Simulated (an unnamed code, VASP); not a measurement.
# Two plane-wave programs on TaN

```
CELL_PARAMETERS angstrom
0.00000 2.15579 2.15579
2.15579 0.00000 2.15579
2.15579 2.15579 0.00000
ATOMIC_POSITIONS crystal
Ta 0.49566 0.50434 0.50434
N 0.05612 0.94388 0.94388
```

Change from the starting cell: mode 4 frozen in at -0.244 Å, equal normal strain along x, y and z -0.0083.

Alike in both runs: task single point; functional LDA; k mesh 18 × 18 × 18; occupations gaussian, width 0.15 eV; no spin polarisation.

```csv
,VASP,unnamed code
version,VASP 6.6.1,unnamed code
potentials or method,"VASP PAW LDA potentials, release 64 (Ta_sv_GW, N), cutoff 600 eV","scalar-relativistic, plane waves, PAW"
valence electrons in the cell,18,18
```

```csv
,VASP,unnamed code,unnamed code less VASP
gap on the k mesh at the Fermi level (eV),none,none,-
pressure (GPa),26.0,24.2,-1.78
"traceless stress, the component that is largest in VASP (GPa)",28.62,28.13,-0.491
rms of the force components (eV/Å),2.235,2.192,-0.0423
```

LDA's correlation is that of Perdew and Zunger in VASP and of Perdew and Wang (1992) in the unnamed code. Atom by atom the forces differ by 0.042 eV/Å (rms over components). A gap of «none» marks a metal or a gap that the smearing closes.

Neither program's run includes spin-orbit coupling.

Cost of the runs:

- unnamed code: 15 s of wall time on 1 thread of an AMD EPYC 7R43 (Zen 3), started by `dft run input.yaml --threads 1 --pin off --max-ram 2048MiB --backend cpu --events-out ev --progress --plain --runs-dir out`.

Each time is that of a single run on a host shared with other jobs, which can slow it. A run may also have computed things that aren't shown. The unnamed code was a development build. These times show the scale of the cost.
